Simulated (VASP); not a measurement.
# CaF2 (P4/mmm) in VASP: further runs

The runs below take CaF2 through single point, with PBEsol.

Everything below comes from runs of VASP 6.6.1. Logs are shortened: lines on timing, memory, paths and dates and some standing lists are left out, and cuts for length are marked.

### Step 1. The cell of the first run

The structure is tetragonal, space group P4/mmm (No. 123). Conventional cell: a = 4.039 Å, b = 4.039 Å, c = 2.605 Å, α = 90.00°, β = 90.00°, γ = 90.00°. Within 3.2 Å of Ca (site symmetry 4/mmm) lie 8 F at 2.40 Å and 2 Ca at 2.61 Å. F (site symmetry mmm) has 4 Ca at 2.40 Å and 6 F at 2.61 to 2.86 Å within 3.2 Å.

### Step 2. Single point, PBEsol

Input file INCAR:

```
PREC = Accurate
ENCUT = 600
EDIFF = 1E-6
ISMEAR = 0
SIGMA = 0.05
LREAL = F
LASPH = T
NELM = 120
ALGO = Normal
ISIF = 2
LWAVE = F
LCHARG = F
GGA = PS
NBANDS = 19
GGA_COMPAT = F
```

Input file KPOINTS:

```
Automatic mesh
0
Gamma
  8 8 8
```

Input file POSCAR:

```
CaF2
1.0
    4.0391050720      0.0000000000      0.0000000000
    0.0000000000      4.0391050720      0.0000000000
    0.0000000000      0.0000000000      2.6050510792
Ca F
1 2
Direct
    0.0000000000      0.0000000000      0.5000000000
    0.0000000000      0.5000000000      0.0000000000
    0.5000000000      0.0000000000      0.0000000000
```

Potentials or basis: VASP PAW PBE potentials, release 64 (Ca_sv, F).

Started as:

```bash
$ cat potpaw_PBE.64/Ca_sv/POTCAR potpaw_PBE.64/F/POTCAR > POTCAR
$ mpirun -np 1 vasp_std > vasp.out
```

OUTCAR:

```text
PREC = Accurate
   ENCUT = 600
   EDIFF = 1E-6
   ISMEAR = 0
   LREAL = F
   LASPH = T
   NELM = 120
   ISIF = 2
   GGA = PS

 ion  position               nearest neighbor table
   1  0.000  0.000  0.500-   2 2.40   3 2.40   2 2.40   3 2.40   2 2.40   2 2.40   3 2.40   3 2.40

   2  0.000  0.500  0.000-   1 2.40   1 2.40   1 2.40   1 2.40
   3  0.500  0.000  0.000-   1 2.40   1 2.40   1 2.40   1 2.40

  LATTYP: Found a simple tetragonal cell.
 ALAT       =     4.0391050720
 C/A-ratio  =     0.6449574925

  Lattice vectors:

 A1 = (   4.0391050720,   0.0000000000,   0.0000000000)
 A2 = (   0.0000000000,   4.0391050720,   0.0000000000)
 A3 = (   0.0000000000,   0.0000000000,   2.6050510792)

Analysis of symmetry for initial positions (statically):
=====================================================================
 Subroutine PRICEL returns:
 Original cell was already a primitive cell.

 Routine SETGRP: Setting up the symmetry group for a
 simple tetragonal supercell.

 Subroutine GETGRP returns: Found 16 space group operations
 (whereof 16 operations were pure point group operations)
 out of a pool of 16 trial point group operations.

The static configuration has the point symmetry D_4h.

Analysis of symmetry for dynamics (positions and initial velocities):
=====================================================================
 Subroutine PRICEL returns:
 Original cell was already a primitive cell.

 Routine SETGRP: Setting up the symmetry group for a
 simple tetragonal supercell.

 Subroutine GETGRP returns: Found 16 space group operations
 (whereof 16 operations were pure point group operations)
 out of a pool of 16 trial point group operations.

The dynamic configuration has the point symmetry D_4h.

 Subroutine INISYM returns: Found 16 space group operations
 (whereof 16 operations are pure point group operations),
 and found     1 'primitive' translations

----------------------------------------------------------------------------------------

                                     Primitive cell

  volume of cell :      42.4998

  direct lattice vectors                    reciprocal lattice vectors
     4.039105072  0.000000000  0.000000000     0.247579596  0.000000000  0.000000000
     0.000000000  4.039105072  0.000000000     0.000000000  0.247579596  0.000000000
     0.000000000  0.000000000  2.605051079     0.000000000  0.000000000  0.383869632

  length of vectors
     4.039105072  4.039105072  2.605051079     0.247579596  0.247579596  0.383869632

  position of ions in fractional coordinates (direct lattice)
     0.000000000  0.000000000  0.500000000
     0.000000000  0.500000000  0.000000000
     0.500000000  0.000000000  0.000000000

  ion indices of the primitive-cell ions
   primitive index   ion index
                 1           1
                 2           2
                 3           3

----------------------------------------------------------------------------------------

 KPOINTS: Automatic mesh

Automatic generation of k-mesh.
 Grid dimensions read from file:
 generate k-points for:    8    8    8

 Generating k-lattice:

  Cartesian coordinates                     Fractional coordinates (reciprocal lattice)
     0.030947449  0.000000000  0.000000000     0.125000000  0.000000000  0.000000000
     0.000000000  0.030947449  0.000000000     0.000000000  0.125000000  0.000000000
     0.000000000  0.000000000  0.047983704     0.000000000  0.000000000  0.125000000

  Length of vectors
     0.030947449  0.030947449  0.047983704

  Shift w.r.t. Gamma in fractional coordinates (k-lattice)
     0.000000000  0.000000000  0.000000000

 Subroutine IBZKPT returns following result:
 ===========================================

 Found     75 irreducible k-points:

 Following reciprocal coordinates:
            Coordinates               Weight
  0.000000  0.000000  0.000000      1.000000
  0.125000  0.000000  0.000000      4.000000
  0.250000  0.000000  0.000000      4.000000
  0.375000  0.000000  0.000000      4.000000
  0.500000  0.000000  0.000000      2.000000
[... 41 lines left out ...]
  ---------------------------------------------------
  ext. energy  EPLUGINS =         0.00000000
  ---------------------------------------------------
  free energy    TOTEN  =       -16.35020906 eV

  energy without entropy =      -16.35020906  energy(sigma->0) =      -16.35020906

 E-fermi :  -0.7356     XC(G=0):  -9.6141

 val. band max:       -0.9709646731   @ k =   0.5000   0.5000   0.5000
 cond. band min:       3.2372664842   @ k =   0.0000   0.0000   0.0000
 fundamental gap:      4.2082311573
 Fermi energy:        -0.7356409885

 k-point     1 :       0.0000    0.0000    0.0000
  band No.  band energies     occupation
      1     -38.7740      2.00000
      2     -21.1084      2.00000
      3     -20.7742      2.00000
      4     -19.6672      2.00000
      5     -19.6672      2.00000
      6     -18.8878      2.00000
[... 11 lines left out ...]
     18       8.9094      0.00000
     19      13.7316      0.00000

 k-point     2 :       0.1250    0.0000    0.0000
  band No.  band energies     occupation
      1     -38.7728      2.00000
      2     -21.1981      2.00000
      3     -20.8626      2.00000
      4     -19.6660      2.00000
      5     -19.4571      2.00000
      6     -18.8867      2.00000
[... 11 lines left out ...]
     18       8.9873      0.00000
     19      13.2060      0.00000

 k-point     3 :       0.2500    0.0000    0.0000
  band No.  band energies     occupation
      1     -38.7697      2.00000
      2     -21.4433      2.00000
      3     -20.9214      2.00000
      4     -19.6631      2.00000
      5     -19.0744      2.00000
      6     -18.8843      2.00000
[... 11 lines left out ...]
     18       9.1770      0.00000
     19      12.2117      0.00000

 k-point     4 :       0.3750    0.0000    0.0000
  band No.  band energies     occupation
      1     -38.7666      2.00000
      2     -21.6561      2.00000
      3     -20.9346      2.00000
      4     -19.6602      2.00000
      5     -18.8818      2.00000
      6     -18.7677      2.00000
[... 407 lines left out ...]
     18       8.9355      0.00000
     19      12.4492      0.00000

 k-point    23 :       0.3750    0.1250    0.1250
  band No.  band energies     occupation
      1     -38.7024      2.00000
      2     -21.5446      2.00000
      3     -21.0747      2.00000
      4     -19.4752      2.00000
      5     -19.1543      2.00000
      6     -18.7936      2.00000
[... 11 lines left out ...]
     18       9.2687      0.00000
     19      11.3738      0.00000

 k-point    24 :       0.5000    0.1250    0.1250
  band No.  band energies     occupation
      1     -38.7012      2.00000
      2     -21.6095      2.00000
      3     -21.0814      2.00000
      4     -19.4735      2.00000
      5     -19.1448      2.00000
      6     -18.7072      2.00000
[... 11 lines left out ...]
     18       9.6736      0.00000
     19      10.6478      0.00000

 [... further k-points ...]

------------------------ aborting loop because EDIFF is reached ----------------------------------------

  FORCE on cell =-STRESS in cart. coord.  units (eV):
  Direction    XX          YY          ZZ          XY          YZ          ZX
  --------------------------------------------------------------------------------------
  -------------------------------------------------------------------------------------
  Total       -4.3314177     -4.3314177      6.9506838      0.0000000      0.0000000      0.0000000
  in kB     -163.2879388   -163.2879388    262.0303332      0.0000000      0.0000000      0.0000000
  external PRESSURE =     -21.5151815 kB  Pullay stress =       0.0000000 kB

 VOLUME and BASIS-vectors are now :
 -----------------------------------------------------------------------------
  energy-cutoff  :      600.00
  volume of cell :       42.50
      direct lattice vectors                 reciprocal lattice vectors
     4.039105072  0.000000000  0.000000000     0.247579596  0.000000000  0.000000000
     0.000000000  4.039105072  0.000000000     0.000000000  0.247579596  0.000000000
     0.000000000  0.000000000  2.605051079     0.000000000  0.000000000  0.383869632

 POSITION                                       TOTAL-FORCE (eV/Angst)
 -----------------------------------------------------------------------------------
      0.00000      0.00000      1.30253         0.000000      0.000000      0.000000
      0.00000      2.01955      0.00000         0.000000      0.000000      0.000000
      2.01955      0.00000      0.00000         0.000000      0.000000      0.000000
 -----------------------------------------------------------------------------------
    total drift:                                0.000000      0.000000     -0.000000

  FREE ENERGIE OF THE ION-ELECTRON SYSTEM (eV)
  ---------------------------------------------------
  free  energy   TOTEN  =       -16.3502090599 eV

  energy  without entropy=      -16.3502090599  energy(sigma->0) =      -16.35020906
```

It took 52 s on 1 thread of AMD EPYC 9R45 (Zen 5), shared host; peak memory 0.17 GiB.

Results:

| Quantity | Value |
| --- | --- |
| Free energy | -16.3502 eV |
| Pressure | -2.2 GPa |
| Band gap on the k mesh | 4.21 eV, indirect (least direct gap 4.24 eV) |

Stress tensor (GPa, compression positive):
```
-16.33   0.00   0.00
  0.00 -16.33   0.00
  0.00   0.00  26.20
```

Levels at points of the mesh, in eV from the valence-band top:
| k point | band 9 | band 10 | band 11 | band 12 | band 13 | band 14 | band 15 | band 16 |
| --- | --- | --- | --- | --- | --- | --- | --- | --- |
| (0.00, 0.00, 0.00) | -0.78 | -0.78 | -0.20 | -0.03 | 4.21 | 6.93 | 7.51 | 8.28 |
| (0.50, 0.00, 0.00) | -1.40 | -1.37 | -0.29 | -0.11 | 4.66 | 7.99 | 8.40 | 9.82 |
| (0.50, 0.50, 0.00) | -1.80 | -0.29 | -0.29 | -0.28 | 5.03 | 8.12 | 10.00 | 10.44 |
| (0.00, 0.00, 0.50) | -2.87 | -2.59 | -0.45 | -0.45 | 8.44 | 8.44 | 8.80 | 10.06 |
| (0.50, 0.00, 0.50) | -2.22 | -1.61 | -0.91 | -0.73 | 6.48 | 8.28 | 8.32 | 9.09 |
| (0.50, 0.50, 0.50) | -2.08 | -1.58 | -1.08 | 0.00 | 6.18 | 6.18 | 7.42 | 8.76 |

Caveat: the PAW data sets were made with another functional, which shifts forces and pressure a little. A k mesh can miss the band edges.

### Step 3. Single point, PBEsol

Input file INCAR:

```
SYSTEM = CaF2
PREC     = Accurate       ! precision mode
ENCUT    = 600            ! plane-wave cutoff, eV
EDIFF    = 1E-6           ! SCF threshold, eV
ISMEAR   = 0              ! smearing method
SIGMA    = 0.05           ! smearing width, eV
LREAL    = .FALSE.        ! projectors in reciprocal space
LASPH    = .TRUE.         ! aspherical terms in the spheres
NELM     = 120            ! most SCF steps
ALGO     = Normal         ! electronic algorithm
ISIF     = 2              ! what is computed and relaxed
LWAVE    = .FALSE.        ! write WAVECAR
LCHARG   = .TRUE.         ! write CHGCAR
GGA      = PS             ! functional
LELF     = .TRUE.         ! ELF
LVHAR    = .TRUE.       
NBANDS   = 19             ! bands
GGA_COMPAT= .FALSE.
```

Input file KPOINTS:

```
Automatic mesh
0
G
  8 8 8
  0 0 0
```

Input file POSCAR:

```
CaF2
1.0
    3.4355849834      0.0000000000      0.0000000000
    0.0000000000      3.4355849834      0.0000000000
    0.0000000000      0.0000000000      3.6006851987
Ca F
1 2
Direct
    0.0000000000      0.0000000000      0.5000000000
    0.0000000000      0.5000000000      0.0000000000
    0.5000000000      0.0000000000      0.0000000000
```

Potentials or basis: VASP PAW PBE potentials, release 64 (Ca_sv, F).

Started as:

```bash
$ cat potpaw_PBE.64/Ca_sv/POTCAR potpaw_PBE.64/F/POTCAR > POTCAR
$ mpirun -np 1 vasp_std > vasp.out
```

Run time: 48 s. Hardware: 1 thread of AMD EPYC 9R45 (Zen 5), shared host; peak memory 0.17 GiB.

It converged, with:

| Item | Value |
| --- | --- |
| Free energy | -15.9413 eV |
| Pressure | -4.2 GPa |
| Band gap on the k mesh | 2.51 eV, indirect (least direct gap 3.06 eV) |

Stress tensor (GPa, compression positive):
```
 14.03   0.00   0.00
  0.00  14.03   0.00
  0.00   0.00 -40.73
```

Levels at points of the mesh, in eV from the valence-band top:
```tsv
k point	band 9	band 10	band 11	band 12	band 13	band 14	band 15	band 16
(0.00, 0.00, 0.00)	-3.05	-2.05	-0.55	-0.55	2.51	4.59	6.11	6.96
(0.50, 0.00, 0.00)	-2.51	-2.14	-2.13	-1.78	4.39	6.41	6.71	7.00
(0.50, 0.50, 0.00)	-3.02	-3.02	-0.58	-0.01	4.71	7.52	8.05	8.05
(0.00, 0.00, 0.50)	-3.44	-2.86	-0.58	-0.58	4.59	6.08	7.22	8.14
(0.50, 0.00, 0.50)	-2.57	-2.36	-2.06	-1.64	5.78	6.08	6.69	7.64
(0.50, 0.50, 0.50)	-2.80	-2.80	-0.49	0.00	3.52	6.59	6.59	7.83
```

Caveat: the PAW data sets were made with another functional, which shifts forces and pressure a little.

### Step 4. Single point, PBEsol

Input file INCAR:

```
SYSTEM = CaF2
PREC = Accurate ; ENCUT = 600
EDIFF = 1E-6 ; ISMEAR = 0
SIGMA = 0.05 ; LREAL = .FALSE.
LASPH = .TRUE. ; NELM = 120
ALGO = Normal ; ISIF = 2
LWAVE = .FALSE. ; LCHARG = .FALSE.
GGA = PS ; NBANDS = 19
GGA_COMPAT = .FALSE.
```

KPOINTS is that of step 3.

Input file POSCAR:

```
CaF2
1.0
    3.6890854388      0.0000000000      0.0000000000
    0.0000000000      3.6890854388      0.0000000000
    0.0000000000      0.0000000000      3.1228355737
Ca F
1 2
Direct
    0.0000000000      0.0000000000      0.5000000000
    0.0000000000      0.5000000000      0.0000000000
    0.5000000000      0.0000000000      0.0000000000
```

Started as:

```bash
$ cat potpaw_PBE.64/Ca_sv/POTCAR potpaw_PBE.64/F/POTCAR > POTCAR
$ mpirun -np 1 vasp_std > vasp.out
```

Run time: 54 s. Hardware: 1 thread of AMD EPYC 9R45 (Zen 5), shared host; peak memory 0.18 GiB.

The run converged. Its results:

```yaml
Free_energy: -17.1254 eV
Pressure: -4.0 GPa
Band_gap_on_the_k_mesh: 4.84 eV, indirect (least direct gap 5.42 eV)
```

Stress tensor (GPa, compression positive):
```
 -0.82   0.00   0.00
  0.00  -0.82   0.00
  0.00   0.00 -10.30
```

Levels at points of the mesh, in eV from the valence-band top:
| k point | band 8 | band 9 | band 10 | band 11 | band 12 | band 13 | band 14 | band 15 | band 16 | band 17 |
| --- | --- | --- | --- | --- | --- | --- | --- | --- | --- | --- |
| (0.00, 0.00, 0.00) | -2.46 | -1.74 | -1.28 | -0.58 | -0.58 | 4.84 | 6.25 | 7.14 | 8.22 | 8.72 |
| (0.50, 0.00, 0.00) | -1.91 | -1.85 | -1.65 | -1.49 | -1.46 | 6.29 | 7.51 | 8.10 | 8.80 | 8.84 |
| (0.50, 0.50, 0.00) | -3.19 | -1.88 | -1.88 | -1.01 | -0.06 | 7.30 | 7.36 | 9.68 | 9.84 | 9.84 |
| (0.00, 0.00, 0.50) | -3.08 | -3.08 | -2.58 | -0.56 | -0.56 | 7.90 | 8.65 | 8.97 | 9.67 | 9.67 |
| (0.50, 0.00, 0.50) | -2.57 | -2.29 | -1.90 | -1.47 | -1.19 | 7.79 | 8.09 | 8.73 | 9.37 | 9.52 |
| (0.50, 0.50, 0.50) | -2.63 | -2.21 | -2.21 | -0.76 | 0.00 | 5.95 | 7.79 | 7.79 | 8.96 | 9.81 |

Caveat: the PAW data sets were made with another functional, which shifts forces and pressure a little. A k mesh can miss the band edges.

### Step 5. Single point, PBEsol, collinear spin, ferrimagnetic start

Input file INCAR:

```
PREC     = Accurate       # precision mode
ENCUT    = 600            # plane-wave cutoff, eV
EDIFF    = 1E-6           # SCF threshold, eV
ISMEAR   = -4             # smearing method
SIGMA    = 0.05           # smearing width, eV
LREAL    = F              # projectors in reciprocal space
LASPH    = T              # aspherical terms in the spheres
NELM     = 200            # most SCF steps
ALGO     = Normal         # electronic algorithm
ISIF     = 2              # what is computed and relaxed
LWAVE    = F              # write WAVECAR
LCHARG   = F              # write CHGCAR
ISPIN    = 2              # spin polarisation
MAGMOM   = -2 0.5 0.5     # initial moments
LORBIT   = 11             # projections on sites
GGA      = PS             # functional
NBANDS   = 23             # bands
GGA_COMPAT= F
```

Input file KPOINTS:

```
Automatic mesh
0
Gamma
  8 8 8
```

Input file POSCAR:

```
CaF2
1.0
    3.4355849834      0.0000000000      0.0000000000
    0.0000000000      3.4355849834      0.0000000000
    0.0000000000      0.0000000000      3.6006851987
Ca F
1 2
Direct
    0.0000000000      0.0000000000      0.5000000000
    0.0000000000      0.5000000000      0.0000000000
    0.5000000000      0.0000000000      0.0000000000
```

Started as:

```bash
$ cat potpaw_PBE.64/Ca_sv/POTCAR potpaw_PBE.64/F/POTCAR > POTCAR
$ mpirun -np 1 vasp_std > vasp.out
```

It took 2.3 min on 1 thread of AMD EPYC 9R45 (Zen 5), shared host; peak memory 0.24 GiB.

The run converged. Its results:

```yaml
Free_energy: -15.9413 eV
Pressure: -4.3 GPa
Band_gap_on_the_k_mesh: 2.50 eV, indirect (least direct gap 3.06 eV)
Net_moment: 0.00 μB per cell
Valence_electrons_inside_the_program's_atomic_spheres: Ca 8.05; F 6.07
```

Stress tensor (GPa, compression positive):
```
 13.98   0.00   0.00
  0.00  13.98   0.00
  0.00   0.00 -40.78
```

Levels at points of the mesh, in eV from the valence-band top:
Spin up:
| k point | band 10 | band 11 | band 12 | band 13 | band 14 | band 15 |
| --- | --- | --- | --- | --- | --- | --- |
| (0.00, 0.00, 0.00) | -2.05 | -0.55 | -0.55 | 2.50 | 4.59 | 6.11 |
| (0.50, 0.00, 0.00) | -2.14 | -2.13 | -1.78 | 4.39 | 6.41 | 6.71 |
| (0.50, 0.50, 0.00) | -3.02 | -0.58 | -0.01 | 4.71 | 7.52 | 8.05 |
| (0.00, 0.00, 0.50) | -2.86 | -0.58 | -0.58 | 4.59 | 6.08 | 7.22 |
| (0.50, 0.00, 0.50) | -2.36 | -2.06 | -1.64 | 5.78 | 6.08 | 6.69 |
| (0.50, 0.50, 0.50) | -2.80 | -0.49 | 0.00 | 3.52 | 6.58 | 6.58 |
Spin down:
```csv
k point,band 8,band 9,band 10,band 11,band 12,band 13,band 14,band 15,band 16,band 17
"(0.00, 0.00, 0.00)",-3.08,-3.05,-2.05,-0.55,-0.55,2.50,4.59,6.11,6.96,6.96
"(0.50, 0.00, 0.00)",-2.89,-2.51,-2.14,-2.13,-1.78,4.39,6.41,6.71,7.00,7.12
"(0.50, 0.50, 0.00)",-4.06,-3.02,-3.02,-0.58,-0.01,4.71,7.52,8.05,8.05,8.11
"(0.00, 0.00, 0.50)",-3.44,-3.44,-2.86,-0.58,-0.58,4.59,6.08,7.22,8.14,8.14
"(0.50, 0.00, 0.50)",-2.95,-2.57,-2.36,-2.06,-1.64,5.78,6.08,6.69,7.64,8.09
"(0.50, 0.50, 0.50)",-3.70,-2.80,-2.80,-0.49,0.00,3.52,6.58,6.58,7.83,7.96
```

Caveat: the PAW data sets were made with another functional, which shifts forces and pressure a little.

### Step 6. Summary

| spin | cell | smearing | gap on the mesh (eV) | pressure (GPa) |
| --- | --- | --- | --- | --- |
| off | a = 4.039, b = 4.039, c = 2.605 Å, 3 atoms | gaussian 0.05 eV | 4.21 | -2.2 |
| off | a = 3.436, b = 3.436, c = 3.601 Å, 3 atoms | gaussian 0.05 eV | 2.51 | -4.2 |
| off | a = 3.689, b = 3.689, c = 3.123 Å, 3 atoms | gaussian 0.05 eV | 4.84 | -4.0 |
| collinear, ferrimagnetic start | a = 3.436, b = 3.436, c = 3.601 Å, 3 atoms | tetrahedron | 2.50 | -4.3 |

Alike in all rows: task single point; level PBEsol; potentials or basis VASP PAW PBE potentials, release 64 (Ca_sv, F); k mesh 8 × 8 × 8; cutoff (eV) 600.

Caveats: the PAW data sets were made with another functional, which shifts forces and pressure a little.

Total energies depend on the potentials used, so only differences within one code and one set of settings carry meaning.
